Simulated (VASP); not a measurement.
# B in VASP: a series of runs

Runs on B. Level: PBE. Tasks: single point, relaxation of cell and atoms.

Everything below comes from runs of VASP 6.6.1. Logs are shortened: lines on timing, memory, paths and dates and some standing lists are left out, and cuts for length are marked.

### Step 1. The cell of the first run

Symmetry: P4/mmm, No. 123, tetragonal system. The conventional cell has a = 2.346 Å, b = 2.346 Å, c = 1.586 Å, α = 90.00°, β = 90.00°, γ = 90.00°. Within 2.1 Å of B (site symmetry 4/mmm) lie 2 B at 1.59 Å.

The cell was generated, and may not be a known phase.

### Step 2. Single point, PBE

Contents of INCAR:

```
PREC = Accurate
ENCUT = 500
EDIFF = 1E-6
ISMEAR = 0
SIGMA = 0.1
LREAL = F
LASPH = T
NELM = 120
ALGO = Normal
ISIF = 2
LWAVE = F
LCHARG = F
GGA = PE
NBANDS = 8
GGA_COMPAT = F
```

Contents of KPOINTS:

```
regular mesh
0
Gamma
  24 24 34
```

Contents of POSCAR:

```
B
1.0
    2.3461085783      0.0000000000      0.0000000000
    0.0000000000      2.3461085783      0.0000000000
    0.0000000000      0.0000000000      1.5857886588
B
1
Direct
    0.5000000000      0.5000000000      0.5000000000
```

Potentials or basis: VASP PAW PBE potentials, release 64 (B).

On the command line:

```console
$ cat potpaw_PBE.64/B/POTCAR > POTCAR
$ mpirun -np 1 vasp_std > vasp.out
```

OUTCAR:

```text
PREC = Accurate
   ENCUT = 500
   EDIFF = 1E-6
   ISMEAR = 0
   LREAL = F
   LASPH = T
   NELM = 120
   ISIF = 2
   GGA = PE

 ion  position               nearest neighbor table
   1  0.500  0.500  0.500-

  LATTYP: Found a simple tetragonal cell.
 ALAT       =     2.3461085783
 C/A-ratio  =     0.6759229617

  Lattice vectors:

 A1 = (   2.3461085783,   0.0000000000,   0.0000000000)
 A2 = (   0.0000000000,   2.3461085783,   0.0000000000)
 A3 = (   0.0000000000,   0.0000000000,   1.5857886588)

Analysis of symmetry for initial positions (statically):
=====================================================================
 Subroutine PRICEL returns:
 Original cell was already a primitive cell.

 Routine SETGRP: Setting up the symmetry group for a
 simple tetragonal supercell.

 Subroutine GETGRP returns: Found 16 space group operations
 (whereof 16 operations were pure point group operations)
 out of a pool of 16 trial point group operations.

The static configuration has the point symmetry D_4h.

Analysis of symmetry for dynamics (positions and initial velocities):
=====================================================================
 Subroutine PRICEL returns:
 Original cell was already a primitive cell.

 Routine SETGRP: Setting up the symmetry group for a
 simple tetragonal supercell.

 Subroutine GETGRP returns: Found 16 space group operations
 (whereof 16 operations were pure point group operations)
 out of a pool of 16 trial point group operations.

The dynamic configuration has the point symmetry D_4h.

 Subroutine INISYM returns: Found 16 space group operations
 (whereof 16 operations are pure point group operations),
 and found     1 'primitive' translations

----------------------------------------------------------------------------------------

                                     Primitive cell

  volume of cell :       8.7285

  direct lattice vectors                    reciprocal lattice vectors
     2.346108578  0.000000000  0.000000000     0.426237732  0.000000000  0.000000000
     0.000000000  2.346108578  0.000000000     0.000000000  0.426237732  0.000000000
     0.000000000  0.000000000  1.585788659     0.000000000  0.000000000  0.630601054

  length of vectors
     2.346108578  2.346108578  1.585788659     0.426237732  0.426237732  0.630601054

  position of ions in fractional coordinates (direct lattice)
     0.500000000  0.500000000  0.500000000

  ion indices of the primitive-cell ions
   primitive index   ion index
                 1           1

----------------------------------------------------------------------------------------

 KPOINTS: regular mesh

Automatic generation of k-mesh.
 Grid dimensions read from file:
 generate k-points for:   24   24   34

 Generating k-lattice:

  Cartesian coordinates                     Fractional coordinates (reciprocal lattice)
     0.017759906  0.000000000  0.000000000     0.041666667  0.000000000  0.000000000
     0.000000000  0.017759906  0.000000000     0.000000000  0.041666667  0.000000000
     0.000000000  0.000000000  0.018547090     0.000000000  0.000000000  0.029411765

  Length of vectors
     0.017759906  0.017759906  0.018547090

  Shift w.r.t. Gamma in fractional coordinates (k-lattice)
     0.000000000  0.000000000  0.000000000

 Subroutine IBZKPT returns following result:
 ===========================================

 Found   1638 irreducible k-points:

 Following reciprocal coordinates:
            Coordinates               Weight
  0.000000  0.000000  0.000000      1.000000
  0.041667  0.000000  0.000000      4.000000
  0.083333  0.000000  0.000000      4.000000
  0.125000  0.000000  0.000000      4.000000
  0.166667  0.000000  0.000000      4.000000
  0.208333  0.000000  0.000000      4.000000
[... 16 lines left out ...]
  0.416667  0.041667  0.000000      8.000000
  0.458333  0.041667  0.000000      8.000000
 [... further k-points ...]
   k-points           NKPTS =   1638   k-points in BZ     NKDIM =   1638   number of bands    NBANDS=      8
   number of dos      NEDOS =    301   number of ions     NIONS =      1
   total plane-waves  NPLWV =   3888
   dimension x,y,z NGX =    18 NGY =   18 NGZ =   12
   dimension x,y,z NGXF=    36 NGYF=   36 NGZF=   24
   ions per type =               1
   NGX,Y,Z   is equivalent  to a cutoff of  12.75, 12.75, 12.58 a.u.
   NGXF,Y,Z  is equivalent  to a cutoff of  25.51, 25.51, 25.16 a.u.
 SYSTEM =  unknown system
   PREC   = accura    normal or accurate (medium, high low for compatibility)
   ISTART =      0    job   : 0-new  1-cont  2-samecut
   ICHARG =      2    charge: 1-file 2-atom 10-const
   ISPIN  =      1    spin polarized calculation?
   LNONCOLLINEAR =      F non collinear calculations
   LSORBIT =      F    spin-orbit coupling
   LASPH  =      T    aspherical Exc in radial PAW
   ENCUT  =  500.0 eV  36.75 Ry    6.06 a.u.   4.28  4.28  2.89*2*pi/ulx,y,z
   NELM   =    120;   NELMIN=  2; NELMDL= -5     # of ELM steps
   EDIFF  = 0.1E-05   stopping-criterion for ELM
   LREAL  =      F    real-space projection
   EDIFFG = 0.1E-04   stopping-criterion for IOM
   NSW    =      0    number of steps for IOM
   IBRION =     -1    ionic relax: 0-MD 1-quasi-New 2-CG
   NFREE  =      0    steps in history (QN), initial steepest desc. (CG)
   ISIF   =      2    stress and relaxation
   ISYM   =      2    0-nonsym 1-usesym 2-fastsym
   POTIM  = 0.5000    time-step for ionic-motion
   TEBEG  =    0.0;   TEEND  =   0.0 temperature during run
   PSTRESS=    0.0 pullay stress
   NELECT =       3.0000    total number of electrons
   NUPDOWN=      -1.0000    fix difference up-down
   EMIN   =  10.00;   EMAX   =-10.00  energy-range for DOS
   EFERMI =   0.00;   METHOD = LEGACY
   ISMEAR =     0;   SIGMA  =   0.10  broadening in eV -4-tet -1-fermi 0-gaus
   EFERMI_NEDOS =   21; number of points for ismear=-14 and -15
   IALGO  =     38    algorithm
   IMIX   =      4    mixing-type and parameters
     AMIX     =   0.40;   BMIX     =  1.00
     AMIX_MAG =   1.60;   BMIX_MAG =  1.00
  volume/ion in A,a.u.               =       8.73        58.90
  Fermi-wavevector in a.u.,A,eV,Ry     =   1.146748  2.167040 17.892090  1.315031
  Thomas-Fermi vector in A             =   2.283431
   LORBIT       =      0    0 simple, 1 ext, 2 COOP (PROOUT), +10 PAW based schemes
   GGA     = PE    functional components
   LHFCALC =     F    Hartree Fock is set to
   AEXX    =    0.0000 exact exchange contribution
   IVDW    =     0    specifies the selected vdW correction
   LEPSILON=     F    determine dielectric tensor
   LRPA    =     F    only Hartree local field effects (RPA)
 non-spin polarized calculation
 Gauss-broadening in eV      SIGMA  =   0.10
  energy-cutoff  :      500.00
  volume of cell :        8.73
 maximum number of plane-waves:       234
 NGX is ok and might be reduce to    18

 number of electron       3.0000000 magnetization

 Free energy of the ion-electron system (eV)
  ---------------------------------------------------
  ext. energy  EPLUGINS =         0.00000000
  ---------------------------------------------------
  free energy    TOTEN  =        -5.65012303 eV

  energy without entropy =       -5.64882238  energy(sigma->0) =       -5.64947270

 E-fermi :   4.9617     XC(G=0): -11.0182

 val. band max:        4.9585928887   @ k =   0.5000   0.3750   0.2941
 cond. band min:       4.9641295781   @ k =   0.2083   0.1250   0.0000
 fundamental gap:      0.0055366894
 Fermi energy:         4.9616911675

 k-point     1 :       0.0000    0.0000    0.0000
  band No.  band energies     occupation
      1      -8.9597      2.00000
      2       9.4561      0.00000
      3       9.4561      0.00000
      4      19.3072      0.00000
      5      20.4248      0.00000
      6      31.3572      0.00000
      7      40.8658      0.00000
      8      40.8658      0.00000

 k-point     2 :       0.0417    0.0000    0.0000
  band No.  band energies     occupation
      1      -8.9211      2.00000
      2       9.1561      0.00000
      3       9.4818      0.00000
      4      19.5381      0.00000
      5      20.5828      0.00000
      6      31.3692      0.00000
      7      39.6857      0.00000
      8      40.3682      0.00000

 k-point     3 :       0.0833    0.0000    0.0000
  band No.  band energies     occupation
      1      -8.8053      2.00000
      2       8.3615      0.00000
      3       9.5579      0.00000
      4      19.9438      0.00000
      5      21.2314      0.00000
      6      31.4043      0.00000
      7      37.9191      0.00000
      8      39.2963      0.00000

 k-point     4 :       0.1250    0.0000    0.0000
  band No.  band energies     occupation
      1      -8.6125      2.00000
      2       7.2716      0.00000
      3       9.6816      0.00000
      4      20.2514      0.00000
      5      22.4234      0.00000
      6      31.4608      0.00000
      7      36.1834      0.00000
      8      38.1047      0.00000

 k-point     5 :       0.1667    0.0000    0.0000
  band No.  band energies     occupation
      1      -8.3430      2.00000
      2       6.0411      0.00000
      3       9.8481      0.00000
      4      20.5472      0.00000
      5      23.8718      0.00000
      6      31.5353      0.00000
      7      34.5486      0.00000
      8      36.9960      0.00000

 k-point     6 :       0.2083    0.0000    0.0000
  band No.  band energies     occupation
      1      -7.9975      2.00000
      2       4.7611      1.99544
      3      10.0501      0.00000
      4      20.8863      0.00000
      5      25.3358      0.00000
      6      31.6234      0.00000
      7      33.0386      0.00000
      8      36.1165      0.00000

 k-point     7 :       0.2500    0.0000    0.0000
  band No.  band energies     occupation
      1      -7.5770      2.00000
      2       3.4831      2.00000
      3      10.2776      0.00000
      4      21.2841      0.00000
      5      26.5718      0.00000
      6      31.6704      0.00000
      7      31.7196      0.00000
      8      35.6601      0.00000

 k-point     8 :       0.2917    0.0000    0.0000
  band No.  band energies     occupation
      1      -7.0831      2.00000
      2       2.2373      2.00000
      3      10.5177      0.00000
      4      21.7447      0.00000
      5      27.3014      0.00000
      6      30.4609      0.00000
      7      31.8176      0.00000
      8      35.8699      0.00000

 k-point     9 :       0.3333    0.0000    0.0000
  band No.  band energies     occupation
      1      -6.5192      2.00000
      2       1.0436      2.00000
      3      10.7547      0.00000
      4      22.2686      0.00000
      5      27.3977      0.00000
      6      29.4285      0.00000
      7      31.9107      0.00000
      8      36.8372      0.00000

 k-point    10 :       0.3750    0.0000    0.0000
  band No.  band energies     occupation
      1      -5.8921      2.00000
      2      -0.0808      2.00000
      3      10.9695      0.00000
      4      22.8536      0.00000
      5      27.0183      0.00000
      6      28.5934      0.00000
      7      31.9921      0.00000
      8      38.3514      0.00000
[... 78 lines left out ...]
 k-point    18 :       0.2083    0.0417    0.0000
  band No.  band energies     occupation
      1      -7.9593      2.00000
      2       4.7870      1.98653
      3       9.7888      0.00000
      4      21.1549      0.00000
      5      25.3105      0.00000
      6      31.6348      0.00000
      7      32.3985      0.00000
      8      36.9637      0.00000

 k-point    19 :       0.2500    0.0417    0.0000
  band No.  band energies     occupation
      1      -7.5390      2.00000
      2       3.5117      2.00000
      3      10.0245      0.00000
      4      21.5115      0.00000
      5      26.4369      0.00000
      6      31.3908      0.00000
      7      31.7308      0.00000
      8      36.2943      0.00000

 k-point    20 :       0.2917    0.0417    0.0000
  band No.  band energies     occupation
      1      -7.0454      2.00000
      2       2.2681      2.00000
      3      10.2745      0.00000
      4      21.9153      0.00000
      5      26.9219      0.00000
      6      30.7169      0.00000
      7      31.8286      0.00000
      8      36.2623      0.00000

 k-point    21 :       0.3333    0.0417    0.0000
  band No.  band energies     occupation
      1      -6.4819      2.00000
      2       1.0761      2.00000
      3      10.5221      0.00000
      4      22.3571      0.00000
      5      26.7418      0.00000
      6      30.2117      0.00000
      7      31.9215      0.00000
      8      37.0506      0.00000

 k-point    22 :       0.3750    0.0417    0.0000
  band No.  band energies     occupation
      1      -5.8553      2.00000
      2      -0.0469      2.00000
      3      10.7478      0.00000
      4      22.8201      0.00000
      5      26.2574      0.00000
      6      29.6812      0.00000
      7      32.0026      0.00000
      8      38.4762      0.00000

 k-point    23 :       0.4167    0.0417    0.0000
  band No.  band energies     occupation
      1      -5.1837      2.00000
      2      -1.0767      2.00000
      3      10.9303      0.00000
      4      23.2730      0.00000
      5      25.7467      0.00000
      6      29.1661      0.00000
      7      32.0657      0.00000
      8      40.1674      0.00000

 k-point    24 :       0.4583    0.0417    0.0000
  band No.  band energies     occupation
      1      -4.5313      2.00000
      2      -1.9454      2.00000
      3      11.0497      0.00000
      4      23.6533      0.00000
      5      25.3420      0.00000
      6      28.7870      0.00000
      7      32.1058      0.00000
      8      41.6985      0.00000

 [... further k-points ...]

------------------------ aborting loop because EDIFF is reached ----------------------------------------

  FORCE on cell =-STRESS in cart. coord.  units (eV):
  Direction    XX          YY          ZZ          XY          YZ          ZX
  --------------------------------------------------------------------------------------
  -------------------------------------------------------------------------------------
  Total       -0.0025793     -0.0025793     -0.0073300      0.0000000     -0.0000000      0.0000000
  in kB       -0.4734388     -0.4734388     -1.3454738      0.0000000     -0.0000000      0.0000000
  external PRESSURE =      -0.7641171 kB  Pullay stress =       0.0000000 kB

 VOLUME and BASIS-vectors are now :
 -----------------------------------------------------------------------------
  energy-cutoff  :      500.00
  volume of cell :        8.73
      direct lattice vectors                 reciprocal lattice vectors
     2.346108578  0.000000000  0.000000000     0.426237732  0.000000000  0.000000000
     0.000000000  2.346108578  0.000000000     0.000000000  0.426237732  0.000000000
     0.000000000  0.000000000  1.585788659     0.000000000  0.000000000  0.630601054

 POSITION                                       TOTAL-FORCE (eV/Angst)
 -----------------------------------------------------------------------------------
      1.17305      1.17305      0.79289         0.000000      0.000000      0.000000
 -----------------------------------------------------------------------------------
    total drift:                                0.000000      0.000000     -0.000000

  FREE ENERGIE OF THE ION-ELECTRON SYSTEM (eV)
  ---------------------------------------------------
  free  energy   TOTEN  =        -5.6501230259 eV

  energy  without entropy=       -5.6488223812  energy(sigma->0) =       -5.64947270
```

Run time: 68 s. Hardware: 1 thread of Intel Xeon (Emerald Rapids), shared host; peak memory 0.19 GiB.

What came out:

| Quantity | Value |
| --- | --- |
| Free energy | -5.6501 eV |
| Pressure | -0.1 GPa |
| Band gap on the k mesh | zero (an odd number of electrons rules out a gap without spin polarisation) |

Caveat: an odd number of electrons without spin polarisation forces a metal; a magnetic or distorted state may lie lower.

### Step 3. Single point, PBE

Contents of INCAR:

```
SYSTEM = B
  PREC = Accurate
  ENCUT = 500
  EDIFF = 1E-6
  ISMEAR = 0
  SIGMA = 0.1
  LREAL = .FALSE.
  LASPH = .TRUE.
  NELM = 120
  ALGO = Normal
  ISIF = 2
  LWAVE = .FALSE.
  LCHARG = .TRUE.
  GGA = PE
  LELF = .TRUE.
  LVHAR = .TRUE.
  NBANDS = 8
  GGA_COMPAT = .FALSE.
```

Contents of KPOINTS:

```
regular mesh
0
G
  24 24 34
  0 0 0
```

POSCAR is that of step 2.

Potentials or basis: VASP PAW PBE potentials, release 64 (B).

On the command line:

```console
$ cat potpaw_PBE.64/B/POTCAR > POTCAR
$ mpirun -np 1 vasp_std > vasp.out
```

It took 47 s on 1 thread of Intel Xeon 8481C, shared host; peak memory 0.19 GiB.

The run converged. Its results:

- Free energy: -5.6501 eV
- Pressure: -0.1 GPa
- Band gap on the k mesh: zero (an odd number of electrons rules out a gap without spin polarisation)

Stress tensor (GPa, compression positive):
```
-0.05  0.00  0.00
 0.00 -0.05  0.00
 0.00  0.00 -0.13
```

Levels at points of the mesh, in eV from the Fermi level:
```csv
k point,band 1,band 2,band 3,band 4,band 5,band 6
"(0.00, 0.00, 0.00)",-13.92,4.49,4.49,14.35,15.46,26.40
"(0.50, 0.00, 0.00)",-9.18,-7.37,6.33,19.93,19.98,22.51
"(0.50, 0.50, 0.00)",-4.34,-4.13,-4.13,5.15,27.79,35.80
"(0.00, 0.00, 0.50)",-5.89,1.47,13.63,13.63,21.43,26.71
"(0.50, 0.00, 0.50)",-3.86,4.33,7.06,10.84,14.86,29.17
"(0.50, 0.50, 0.50)",-2.18,6.76,6.76,13.70,15.25,15.25
```

Caveat: an odd number of electrons without spin polarisation forces a metal; a magnetic or distorted state may lie lower.

(Part 1 of 2 ends here.)

The gap in the log of VASP goes by the Fermi energy; the results here count the filled bands.